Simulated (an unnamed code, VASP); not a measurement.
## Two plane-wave programs on Ta

```xyz
1
Lattice="-1.7004 1.6402 1.6402 1.7004 -1.6402 1.6402 1.7004 1.6402 -1.6402" Properties=species:S:1:pos:R:3 pbc="T T T"
Ta    0.0000    0.0000    0.0000
```

Change from the starting cell: normal strain along x +0.0367, normal strain along z +0.0000.

Alike in both runs: task single point; functional PBEsol; k mesh 20 × 20 × 20; occupations gaussian, width 0.15 eV; no spin polarisation.

|  | VASP | unnamed code |
| --- | --- | --- |
| version | VASP 6.6.1 | unnamed code |
| potentials or method | VASP PAW PBE potentials, release 64 (Ta_pv) | scalar-relativistic, plane waves, PAW |
| plane-wave cutoff (eV) | 520 | 420 |
| valence electrons in the cell | 11 | 13 |

|  | VASP | unnamed code | unnamed code less VASP |
| --- | --- | --- | --- |
| gap on the k mesh at the Fermi level (eV) | none | none | - |
| pressure (GPa) | -6.5 | -6.7 | -0.14 |
| traceless stress, the component that is largest in VASP (GPa) | -2.63 | -2.63 | +0.004 |

VASP's potentials were made for PBE, not for PBEsol, and the unnamed code warns of the same on its side. A gap of «none» marks a metal or a gap that the smearing closes. VASP's potentials hold 11 valence electrons a cell and the unnamed code's 13, so a difference there can come from the potentials and not from the codes.

Spin-orbit coupling is off throughout.

Run times:

|  | VASP | unnamed code |
| --- | --- | --- |
| wall time | not given | 5.5 s |
| run on | 1 core | 1 thread |
| processor | Intel Xeon Platinum 8559C (Emerald Rapids) | Arm Neoverse V2 |
| launch command | `mpirun -np 1 vasp_std > vasp.out` | `dft run input.yaml --threads 1 --pin off --max-ram 2048MiB --backend cpu --events-out ev --progress --plain --runs-dir out` |

Each run was timed once on a host shared with other jobs, which can slow it. A time includes anything else that the run computed. The unnamed code was a development build.
